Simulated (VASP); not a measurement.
# SnO: single point with HSE06

The system is SnO.

```xyz
2
Lattice="-0.0504 2.5370 2.5370 2.5370 -0.0504 2.5370 2.4866 2.4866 0.0000" Properties=species:S:1:pos:R:3 pbc="T T T"
Sn    0.0000    0.0000    0.0000
O     2.4866    2.4866    2.5370
```

This cell differs from its parent crystal: shear xy strain -4.0%.

```yaml
Program: VASP 6.6.1
Task: single point
Functional: HSE06
Potentials_or_basis: VASP PAW PBE potentials, release 64 (Sn_d, O)
Cutoff: 520 eV
k_mesh: 6 × 6 × 6
Occupations: gaussian, width 0.01 eV
Spin: no spin polarisation
Dipole_correction: no
Grid_for_exact_exchange_PRECFOCK: Normal
Further_INCAR_settings: ALGO = Normal; EDIFF = 1e-06; NBANDS = 17
Share_of_exact_exchange: 0.25
Screening_parameter: 0.2079 1/Å
```

- Pressure: -0.2 GPa
- Band gap on the k mesh: 1.16 eV (least direct gap 1.29 eV)

Stress tensor (GPa, compression positive):
```
-0.20  0.79  0.00
 0.79 -0.20  0.00
 0.00  0.00 -0.30
```

Levels at points of the mesh, in eV from the valence-band top:
```
           k point  band 7  band 8  band 9  band 10  band 11  band 12  band 13  band 14
(0.00, 0.00, 0.00)   -7.09   -3.86   -3.75    -3.62     9.04     9.09     9.29    10.78
(0.50, 0.00, 0.00)   -9.29   -3.52   -3.44    -0.13     1.16     5.52     5.69    10.96
(0.50, 0.50, 0.00)   -7.11   -5.11   -4.72    -4.71     4.64     6.08     7.00     7.35
(0.00, 0.00, 0.50)   -9.02   -3.60   -3.53    -0.34     1.20     5.13     5.28    10.65
(0.50, 0.00, 0.50)   -7.11   -4.92   -4.92    -4.68     4.60     6.04     7.17     7.19
```

It took 81 min on 2 MPI ranks on Intel(R) Xeon(R) Platinum 8375C CPU @ 2.90GHz (Ice Lake), with other jobs on the host, peak memory 0.28 GiB a rank.

Caveat: the cell differs from its parent crystal (shear xy strain -4.0%); the structure was generated, so it needn't be the stable form of SnO; the PAW data sets were made with another functional, which shifts forces and pressure a little; spin-orbit coupling is left out, which moves the levels of the heavy elements. A k mesh can miss the band edges.
